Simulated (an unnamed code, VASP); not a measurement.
# Two plane-wave programs on KI2

```
K I
1.0
     4.62495    0.00000    0.00000
    -2.31248    4.00533    0.00000
     0.00000    0.00000    5.93419
K I
1 2
Direct
  0.00000 0.00000 0.00000
  0.33333 0.66667 0.27334
  0.66667 0.33333 0.72666
```

Change from the starting cell: species swapped into the CuTe2 type (P-3m1, No. 164).

Alike in both runs: task relaxation of cell and atoms; functional PBE; k mesh 6 × 6 × 4; occupations gaussian, width 0.1 eV; no spin polarisation.

```csv
,VASP,unnamed code
version,VASP 6.6.1,unnamed code
potentials or method,"VASP PAW PBE potentials, release 64 (K_sv, I), cutoff 600 eV","scalar-relativistic, plane waves, PAW"
valence electrons in the cell,23,43
```

The unnamed code gave:

- gap on the k mesh at the Fermi level, each at its own relaxed structure (eV): none
- relaxed volume (Å³/atom): 47.33
- relaxed cell length with the largest relative difference (Å): 5.594

Q: What did VASP give for the same quantities?

A: gap on the k mesh at the Fermi level, each at its own relaxed structure (eV): none; relaxed volume (Å³/atom): 46.81; relaxed cell length with the largest relative difference (Å): 5.562.

A gap of «none» marks a metal or a gap that the smearing closes. VASP's potentials hold 23 valence electrons a cell and the unnamed code's 43, so a difference there can come from the potentials and not from the codes.

Neither program's run includes spin-orbit coupling. Noted on VASP's run: the volume moved by over 15 %.

Time and hardware:

- unnamed code: 54 s of wall time on 1 thread of an Arm Neoverse V1, started by `dft run input.yaml --threads 1 --pin off --max-ram 2560MiB --backend cpu --events-out ev --progress --plain --runs-dir out`.

Each run was timed once on a shared host, so it is rough. The unnamed code's time covers its whole relaxation, of 11 steps. The unnamed code was a development build. These times show the scale of the cost.
